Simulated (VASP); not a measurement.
# Al2GaP3 (R-3m) in VASP: single point with PBE

Aim: the single point of Al2GaP3 with PBE.

All numbers are computed with VASP 6.6.1; they aren't measurements. Logs are shortened: lines on timing, memory, paths and dates and some standing lists are left out, and cuts for length are marked.

## 1. The cell of the first run

It takes space group R-3m (No. 166, trigonal). Conventional cell: a = 5.300 Å, b = 5.300 Å, c = 14.298 Å, α = 90.00°, β = 90.00°, γ = 120.00°. Within 3.3 Å of Al (site symmetry 3m) lie 3 P at 2.50 Å and 1 Ga at 2.78 Å and 3 Al at 3.16 Å. Ga (site symmetry -3m) has 6 P at 2.65 Å and 2 Al at 2.78 Å within 3.5 Å. P (site symmetry 2/m) has 2 Al at 2.50 Å and 2 Ga at 2.65 Å and 4 P at 2.65 Å within 3.3 Å.

The cell was generated, and may not be a known phase.

## 2. Single point, PBE

The input, INCAR:

```
ALGO = Normal ; EDIFF = 1E-6
ENCUT = 500 ; GGA = PE
GGA_COMPAT = F ; ISIF = 2
ISMEAR = 0 ; LASPH = T
LCHARG = F ; LREAL = F
LWAVE = F ; NBANDS = 26
NELM = 120 ; PREC = Accurate
SIGMA = 0.2
```

The input, KPOINTS:

```
k-points
0
Gamma
  4 4 4
```

The input, POSCAR:

```
Al2GaP3
1.0
    2.6500567890      1.5300110026      4.7660240355
   -2.6500567890      1.5300110026      4.7660240355
    0.0000000000     -3.0600219989      4.7660240376
Al Ga P
2 1 3
Direct
    0.3052446677      0.3052446677      0.3052446677
    0.6947553323      0.6947553323      0.6947553323
    0.5000000000      0.5000000000      0.5000000000
    0.0000000000      0.0000000000      0.5000000000
    0.5000000000      0.0000000000      0.0000000000
    0.0000000000      0.5000000000      0.0000000000
```

Potentials or basis: VASP PAW PBE potentials, release 64 (Al, Ga_d, P).

The run is started by

```bash
> cat potpaw_PBE.64/Al/POTCAR potpaw_PBE.64/Ga_d/POTCAR potpaw_PBE.64/P/POTCAR > POTCAR
> mpirun -np 1 vasp_std > vasp.out
```

OUTCAR:

```text
EDIFF = 1E-6
   ENCUT = 500
   GGA = PE
   ISIF = 2
   ISMEAR = 0
   LASPH = T
   LREAL = F
   NELM = 120
   PREC = Accurate

 ion  position               nearest neighbor table
   1  0.305  0.305  0.305-   4 2.50   5 2.50   6 2.50   3 2.78   2 3.16   2 3.16   2 3.16
   2  0.695  0.695  0.695-   4 2.50   5 2.50   6 2.50   3 2.78   1 3.16   1 3.16   1 3.16
   3  0.500  0.500  0.500-   4 2.65   4 2.65   5 2.65   5 2.65   6 2.65   6 2.65   1 2.78   2 2.78

   4  0.000  0.000  0.500-   1 2.50   2 2.50   3 2.65   3 2.65   5 2.65   6 2.65   6 2.65   5 2.65

   5  0.500  0.000  0.000-   1 2.50   2 2.50   6 2.65   6 2.65   3 2.65   3 2.65   4 2.65   4 2.65

   6  0.000  0.500  0.000-   1 2.50   2 2.50   5 2.65   5 2.65   4 2.65   3 2.65   3 2.65   4 2.65

  LATTYP: Found a trigonal (rhomboedric) cell.
 ALAT       =     5.6638078852
 COS(alpha) =     0.5621520411

  Lattice vectors:

 A1 = (   2.6500567890,   1.5300110026,   4.7660240355)
 A2 = (  -2.6500567890,   1.5300110026,   4.7660240355)
 A3 = (   0.0000000000,  -3.0600219989,   4.7660240376)

Analysis of symmetry for initial positions (statically):
=====================================================================
 Subroutine PRICEL returns:
 Original cell was already a primitive cell.

 Routine SETGRP: Setting up the symmetry group for a
 trigonal (rhombohedral) supercell.

 Subroutine GETGRP returns: Found 12 space group operations
 (whereof 12 operations were pure point group operations)
 out of a pool of 12 trial point group operations.

The static configuration has the point symmetry D_3d.

Analysis of symmetry for dynamics (positions and initial velocities):
=====================================================================
 Subroutine PRICEL returns:
 Original cell was already a primitive cell.

 Routine SETGRP: Setting up the symmetry group for a
 trigonal (rhombohedral) supercell.

 Subroutine GETGRP returns: Found 12 space group operations
 (whereof 12 operations were pure point group operations)
 out of a pool of 12 trial point group operations.

The dynamic configuration has the point symmetry D_3d.

 Subroutine INISYM returns: Found 12 space group operations
 (whereof 12 operations are pure point group operations),
 and found     1 'primitive' translations

----------------------------------------------------------------------------------------

                                     Primitive cell

  volume of cell :     115.9464

  direct lattice vectors                    reciprocal lattice vectors
     2.650056789  1.530011003  4.766024036     0.188675202  0.108931679  0.069939499
    -2.650056789  1.530011003  4.766024036    -0.188675202  0.108931679  0.069939499
     0.000000000 -3.060021999  4.766024038     0.000000000 -0.217863357  0.069939499

  length of vectors
     5.663807885  5.663807885  5.663807885     0.228814283  0.228814283  0.228814283

  position of ions in fractional coordinates (direct lattice)
     0.305244668  0.305244668  0.305244668
     0.694755332  0.694755332  0.694755332
     0.500000000  0.500000000  0.500000000
     0.000000000  0.000000000  0.500000000
     0.500000000  1.000000000  0.000000000
     1.000000000  0.500000000  0.000000000

  ion indices of the primitive-cell ions
   primitive index   ion index
                 1           1
                 2           2
                 3           3
                 4           4
                 5           5
                 6           6

----------------------------------------------------------------------------------------

 KPOINTS: k-points

Automatic generation of k-mesh.
 Grid dimensions read from file:
 generate k-points for:    4    4    4

 Generating k-lattice:

  Cartesian coordinates                     Fractional coordinates (reciprocal lattice)
     0.047168801  0.027232920  0.017484875     0.250000000 -0.000000000  0.000000000
    -0.047168801  0.027232920  0.017484875    -0.000000000  0.250000000  0.000000000
     0.000000000 -0.054465839  0.017484875     0.000000000  0.000000000  0.250000000

  Length of vectors
     0.057203571  0.057203571  0.057203571

  Shift w.r.t. Gamma in fractional coordinates (k-lattice)
     0.000000000  0.000000000  0.000000000

 Subroutine IBZKPT returns following result:
 ===========================================

 Found     13 irreducible k-points:

 Following reciprocal coordinates:
            Coordinates               Weight
  0.000000  0.000000  0.000000      1.000000
  0.250000 -0.000000 -0.000000      6.000000
  0.500000 -0.000000 -0.000000      3.000000
  0.250000  0.250000  0.000000      6.000000
  0.500000  0.250000  0.000000     12.000000
 -0.250000  0.250000  0.000000      6.000000
  0.500000  0.500000  0.000000      3.000000
  0.250000  0.250000  0.250000      2.000000
  0.500000  0.250000  0.250000      6.000000
 -0.250000  0.250000  0.250000      6.000000
  0.500000  0.500000  0.250000      6.000000
 -0.250000  0.500000  0.250000      6.000000
  0.500000  0.500000  0.500000      1.000000
   k-points           NKPTS =     13   k-points in BZ     NKDIM =     13   number of bands    NBANDS=     26
   number of dos      NEDOS =    301   number of ions     NIONS =      6
   total plane-waves  NPLWV =  74088
   dimension x,y,z NGX =    42 NGY =   42 NGZ =   42
   dimension x,y,z NGXF=    84 NGYF=   84 NGZF=   84
   ions per type =               2   1   3
   NGX,Y,Z   is equivalent  to a cutoff of  12.33, 12.33, 12.33 a.u.
   NGXF,Y,Z  is equivalent  to a cutoff of  24.66, 24.66, 24.66 a.u.
 SYSTEM =  unknown system
   PREC   = accura    normal or accurate (medium, high low for compatibility)
   ISTART =      0    job   : 0-new  1-cont  2-samecut
   ICHARG =      2    charge: 1-file 2-atom 10-const
   ISPIN  =      1    spin polarized calculation?
   LNONCOLLINEAR =      F non collinear calculations
   LSORBIT =      F    spin-orbit coupling
   LASPH  =      T    aspherical Exc in radial PAW
   ENCUT  =  500.0 eV  36.75 Ry    6.06 a.u.  10.33 10.33 10.33*2*pi/ulx,y,z
   NELM   =    120;   NELMIN=  2; NELMDL= -5     # of ELM steps
   EDIFF  = 0.1E-05   stopping-criterion for ELM
   LREAL  =      F    real-space projection
   EDIFFG = 0.1E-04   stopping-criterion for IOM
   NSW    =      0    number of steps for IOM
   IBRION =     -1    ionic relax: 0-MD 1-quasi-New 2-CG
   NFREE  =      0    steps in history (QN), initial steepest desc. (CG)
   ISIF   =      2    stress and relaxation
   ISYM   =      2    0-nonsym 1-usesym 2-fastsym
   POTIM  = 0.5000    time-step for ionic-motion
   TEBEG  =    0.0;   TEEND  =   0.0 temperature during run
   PSTRESS=    0.0 pullay stress
   NELECT =      34.0000    total number of electrons
   NUPDOWN=      -1.0000    fix difference up-down
   EMIN   =  10.00;   EMAX   =-10.00  energy-range for DOS
   EFERMI =   0.00;   METHOD = LEGACY
   ISMEAR =     0;   SIGMA  =   0.20  broadening in eV -4-tet -1-fermi 0-gaus
   EFERMI_NEDOS =   21; number of points for ismear=-14 and -15
   IALGO  =     38    algorithm
   IMIX   =      4    mixing-type and parameters
     AMIX     =   0.40;   BMIX     =  1.00
     AMIX_MAG =   1.60;   BMIX_MAG =  1.00
  volume/ion in A,a.u.               =      19.32       130.41
  Fermi-wavevector in a.u.,A,eV,Ry     =   1.087632  2.055327 16.094928  1.182944
  Thomas-Fermi vector in A             =   2.223796
   LORBIT       =      0    0 simple, 1 ext, 2 COOP (PROOUT), +10 PAW based schemes
   GGA     = PE    functional components
   LHFCALC =     F    Hartree Fock is set to
   AEXX    =    0.0000 exact exchange contribution
   IVDW    =     0    specifies the selected vdW correction
   LEPSILON=     F    determine dielectric tensor
   LRPA    =     F    only Hartree local field effects (RPA)
 non-spin polarized calculation
 Gauss-broadening in eV      SIGMA  =   0.20
  energy-cutoff  :      500.00
  volume of cell :      115.95
 maximum number of plane-waves:      2966
 NGX is ok and might be reduce to    42

 number of electron      33.9999999 magnetization

 Free energy of the ion-electron system (eV)
  ---------------------------------------------------
  ext. energy  EPLUGINS =         0.00000000
  ---------------------------------------------------
  free energy    TOTEN  =       -24.95841167 eV

  energy without entropy =      -24.94744453  energy(sigma->0) =      -24.95292810

 E-fermi :   6.0072     XC(G=0):  -9.8101

 val. band max:        5.7879402630   @ k =   0.5000   0.2500   0.2500
 cond. band min:       6.1082488393   @ k =   0.0000   0.0000   0.0000
 fundamental gap:      0.3203085763
 Fermi energy:         6.0072166809

 k-point     1 :       0.0000    0.0000    0.0000
  band No.  band energies     occupation
      1      -9.1407      2.00000
      2      -9.0967      2.00000
      3      -9.0967      2.00000
      4      -9.0067      2.00000
      5      -9.0067      2.00000
      6      -7.9861      2.00000
[... 18 lines left out ...]
     25      12.5492      0.00000
     26      12.8780      0.00000

 k-point     2 :       0.2500   -0.0000   -0.0000
  band No.  band energies     occupation
      1      -9.1105      2.00000
      2      -9.0906      2.00000
      3      -9.0859      2.00000
      4      -9.0076      2.00000
      5      -9.0072      2.00000
      6      -7.6362      2.00000
[... 18 lines left out ...]
     25      12.4408      0.00000
     26      12.4974      0.00000

 k-point     3 :       0.5000   -0.0000   -0.0000
  band No.  band energies     occupation
      1      -9.1119      2.00000
      2      -9.0749      2.00000
      3      -9.0634      2.00000
      4      -9.0085      2.00000
      5      -9.0076      2.00000
      6      -6.8357      2.00000
[... 18 lines left out ...]
     25      11.4758      0.00000
     26      12.6634      0.00000

 k-point     4 :       0.2500    0.2500    0.0000
  band No.  band energies     occupation
      1      -9.1120      2.00000
      2      -9.0900      2.00000
      3      -9.0858      2.00000
      4      -9.0080      2.00000
      5      -9.0065      2.00000
      6      -7.6053      2.00000
[... 18 lines left out ...]
     25      10.8203      0.00000
     26      11.7701      0.00000

 k-point     5 :       0.5000    0.2500    0.0000
  band No.  band energies     occupation
      1      -9.0976      2.00000
      2      -9.0891      2.00000
      3      -9.0661      2.00000
      4      -9.0086      2.00000
      5      -9.0073      2.00000
      6      -6.8895      2.00000
[... 18 lines left out ...]
     25      10.5791      0.00000
     26      11.4369      0.00000

 k-point     6 :      -0.2500    0.2500    0.0000
  band No.  band energies     occupation
      1      -9.0974      2.00000
      2      -9.0884      2.00000
      3      -9.0659      2.00000
      4      -9.0083      2.00000
      5      -9.0078      2.00000
      6      -6.9596      2.00000
[... 18 lines left out ...]
     25      11.0307      0.00000
     26      11.7557      0.00000

 k-point     7 :       0.5000    0.5000    0.0000
  band No.  band energies     occupation
      1      -9.1136      2.00000
      2      -9.0748      2.00000
      3      -9.0631      2.00000
      4      -9.0093      2.00000
      5      -9.0063      2.00000
      6      -6.8041      2.00000
[... 18 lines left out ...]
     25      11.1302      0.00000
     26      11.5582      0.00000

 k-point     8 :       0.2500    0.2500    0.2500
  band No.  band energies     occupation
      1      -9.1430      2.00000
      2      -9.0967      2.00000
      3      -9.0967      2.00000
      4      -9.0063      2.00000
      5      -9.0063      2.00000
      6      -7.8906      2.00000
[... 18 lines left out ...]
     25      10.6862      0.00000
     26      10.6862      0.00000

 k-point     9 :       0.5000    0.2500    0.2500
  band No.  band energies     occupation
      1      -9.1123      2.00000
      2      -9.0923      2.00000
      3      -9.0859      2.00000
      4      -9.0072      2.00000
      5      -9.0068      2.00000
      6      -7.5096      2.00000
[... 18 lines left out ...]
     25      11.0439      0.00000
     26      11.4284      0.00000

 k-point    10 :      -0.2500    0.2500    0.2500
  band No.  band energies     occupation
      1      -9.1127      2.00000
      2      -9.0748      2.00000
      3      -9.0633      2.00000
      4      -9.0089      2.00000
      5      -9.0069      2.00000
      6      -6.8236      2.00000
[... 18 lines left out ...]
     25      10.7690      0.00000
     26      11.7455      0.00000

 k-point    11 :       0.5000    0.5000    0.2500
  band No.  band energies     occupation
      1      -9.1139      2.00000
      2      -9.0917      2.00000
      3      -9.0859      2.00000
      4      -9.0076      2.00000
      5      -9.0061      2.00000
      6      -7.4755      2.00000
[... 18 lines left out ...]
     25      10.5103      0.00000
     26      11.0783      0.00000

 k-point    12 :      -0.2500    0.5000    0.2500
  band No.  band energies     occupation
      1      -9.0977      2.00000
      2      -9.0900      2.00000
      3      -9.0663      2.00000
      4      -9.0086      2.00000
      5      -9.0070      2.00000
      6      -6.8161      2.00000
[... 18 lines left out ...]
     25      10.9946      0.00000
     26      11.5050      0.00000

 k-point    13 :       0.5000    0.5000    0.5000
  band No.  band energies     occupation
      1      -9.1453      2.00000
      2      -9.0968      2.00000
      3      -9.0968      2.00000
      4      -9.0059      2.00000
      5      -9.0059      2.00000
      6      -7.7867      2.00000
[... 18 lines left out ...]
     25      10.6920      0.00000
     26      10.7315      0.00000

------------------------ aborting loop because EDIFF is reached ----------------------------------------

  FORCE on cell =-STRESS in cart. coord.  units (eV):
  Direction    XX          YY          ZZ          XY          YZ          ZX
  --------------------------------------------------------------------------------------
  -------------------------------------------------------------------------------------
  Total        0.3261936      0.3261936     -0.4638314      0.0000000     -0.0000000      0.0000000
  in kB        4.5074284      4.5074284     -6.4093436      0.0000000     -0.0000000      0.0000000
  external PRESSURE =       0.8685044 kB  Pullay stress =       0.0000000 kB

 VOLUME and BASIS-vectors are now :
 -----------------------------------------------------------------------------
  energy-cutoff  :      500.00
  volume of cell :      115.95
      direct lattice vectors                 reciprocal lattice vectors
     2.650056789  1.530011003  4.766024036     0.188675202  0.108931679  0.069939499
    -2.650056789  1.530011003  4.766024036    -0.188675202  0.108931679  0.069939499
     0.000000000 -3.060021999  4.766024038     0.000000000 -0.217863357  0.069939499

 POSITION                                       TOTAL-FORCE (eV/Angst)
 -----------------------------------------------------------------------------------
      0.00000      0.00000      4.36441        -0.000000     -0.000000     -0.021412
      0.00000      0.00000      9.93366        -0.000000      0.000000      0.021412
      0.00000      0.00000      7.14904         0.000000      0.000000      0.000000
      0.00000     -1.53001      2.38301        -0.000000      0.000000     -0.000000
      1.32503      0.76501      2.38301        -0.000000     -0.000000      0.000000
     -1.32503      0.76501      2.38301        -0.000000     -0.000000     -0.000000
 -----------------------------------------------------------------------------------
    total drift:                                0.000000      0.000000     -0.000000

  FREE ENERGIE OF THE ION-ELECTRON SYSTEM (eV)
  ---------------------------------------------------
  free  energy   TOTEN  =       -24.9584116663 eV

  energy  without entropy=      -24.9474445275  energy(sigma->0) =      -24.95292810
```

Wall time 49 s (1 thread of Intel Xeon (Emerald Rapids), shared host); peak memory 0.27 GiB.

Results:

- Free energy: -24.9584 eV
- Pressure: 0.1 GPa
- Largest force: 0.021 eV/Å
- Band gap on the k mesh: zero (bands 17 and 18 overlap by 2.27 eV)

Forces on the atoms (eV/Å):
```
Al   0.000  0.000 -0.021
Al   0.000  0.000  0.021
Ga   0.000  0.000  0.000
P    0.000  0.000  0.000
P    0.000  0.000  0.000
P    0.000  0.000  0.000
```

Stress tensor (GPa, compression positive):
```
 0.45  0.00  0.00
 0.00  0.45  0.00
 0.00  0.00 -0.64
```

Levels at points of the mesh, in eV from the Fermi level:
```tsv
k point	band 14	band 15	band 16	band 17	band 18	band 19	band 20	band 21
(0.00, 0.00, 0.00)	-3.64	-1.79	-1.79	-1.32	0.10	0.10	2.14	3.45
(0.50, 0.00, 0.00)	-2.30	-2.28	-1.29	-1.27	-1.25	1.05	1.75	2.53
(0.50, 0.50, 0.00)	-2.03	-1.75	-0.78	-0.37	0.43	0.83	1.43	1.67
(0.50, 0.50, 0.50)	-1.54	-1.54	-0.71	0.21	2.89	2.89	3.14	3.14
```

The gap in the log of VASP goes by the Fermi energy; the results here count the filled bands.